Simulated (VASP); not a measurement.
Here is a VASP 6.6.1 calculation.

File INCAR:

```
PREC     = Accurate       # precision mode
ENCUT    = 520            # plane-wave cutoff, eV
EDIFF    = 1E-6           # SCF threshold, eV
ISMEAR   = 0              # smearing method
SIGMA    = 0.15           # smearing width, eV
LREAL    = F              # projectors in reciprocal space
LASPH    = T              # aspherical terms in the spheres
NELM     = 80             # most SCF steps
ALGO     = Fast           # electronic algorithm
ISIF     = 2              # what is computed and relaxed
LWAVE    = F              # write WAVECAR
LCHARG   = T              # write CHGCAR
GGA      = PS             # functional
LELF     = T              # ELF
LVHAR    = T            
NBANDS   = 17             # bands
```

The input KPOINTS:

```
Automatic mesh
0
Gamma
  9 9 14
```

POSCAR

```
Ba
1.0
    7.5362847984      0.0000000000      0.0000000000
   -3.7681423993      6.5266140856      0.0000000000
    0.0000000000      0.0000000000      3.3690132324
Ba
2
Direct
    0.3333333333      0.6666666667      0.5000000000
    0.6666666667      0.3333333333      0.5000000000
```

Potentials or basis: VASP PAW PBE potentials, release 64 (Ba_sv).

Command:

```console
$ cat potpaw_PBE.64/Ba_sv/POTCAR > POTCAR
$ mpirun -np 1 vasp_std > vasp.out
```

Q: Predict the band gap on the k mesh.

A: Zero (bands 10 and 11 overlap by 0.90 eV).

Q: Estimate the pressure.

A: 0.6 GPa.

Stress tensor (GPa, compression positive):
```
-1.28  0.00  0.00
 0.00 -1.28  0.00
 0.00  0.00  4.26
```

Caveat: the stress differs along the axes, from -1 to 4 GPa; the PAW data sets were made with another functional, which shifts forces and pressure a little; spin-orbit coupling is left out, which moves the levels of the heavy elements.

The PBEsol single point behind this (2 atoms in its input) needed 9.7 min of wall time on one MPI rank of virtual AMD Turin. The host was shared, so the time is rough.
